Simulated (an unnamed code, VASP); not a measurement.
Si3Ni: VASP beside the unnamed code

```xyz
4
Lattice="3.7257 0.0000 0.0000 0.0000 3.7257 0.0000 0.0000 0.0000 3.7257" Properties=species:S:1:pos:R:3 pbc="T T T"
Si    0.0000    1.8629    1.8629
Si    1.8629    0.0000    1.8629
Si    1.8629    1.8629    0.0000
Ni    0.0000    0.0000    0.0000
```

Change from the starting cell: species swapped into the LaTl3 type (Pm-3m, No. 221).

Alike in both runs: task relaxation of cell and atoms; functional PBE; k mesh 12 × 12 × 12; occupations gaussian, width 0.1 eV; no spin polarisation.

|  | VASP | unnamed code |
| --- | --- | --- |
| version | VASP 6.6.1 | unnamed code |
| potentials or method | VASP PAW PBE potentials, release 64 (Si, Ni) | scalar-relativistic, plane waves, PAW |
| plane-wave cutoff (eV) | 600 | 420 |
| valence electrons in the cell | 22 | 30 |

```csv
,VASP,unnamed code,unnamed code less VASP
"gap on the k mesh at the Fermi level, each at its own relaxed structure (eV)",none,none,-
relaxed volume (Å³/atom),13.12,13.12,-0.005
relaxed length of the cell vector where the two differ most in proportion (Å),3.744,3.744,-0.0005
```

A gap of «none» marks a metal or a gap that the smearing closes. VASP's potentials hold 22 valence electrons a cell and the unnamed code's 30, so a difference there can come from the potentials and not from the codes.

Run times:

|  | VASP | unnamed code |
| --- | --- | --- |
| wall time | not given | 44 s |
| run on | 1 core | 1 thread |
| processor | Intel Xeon Platinum 8488C (Sapphire Rapids) | Intel Xeon at 2.5 GHz (Skylake/Cascade Lake) |
| launch command | `mpirun -np 1 vasp_std > vasp.out` | `dft run input.yaml --threads 1 --pin off --max-ram 2560MiB --backend cpu --events-out ev --progress --plain --runs-dir out` |

Each run was timed once on a shared host, so it is rough. The unnamed code's time covers its whole relaxation, of 4 steps. The unnamed code was a development build. These times show the scale of the cost.
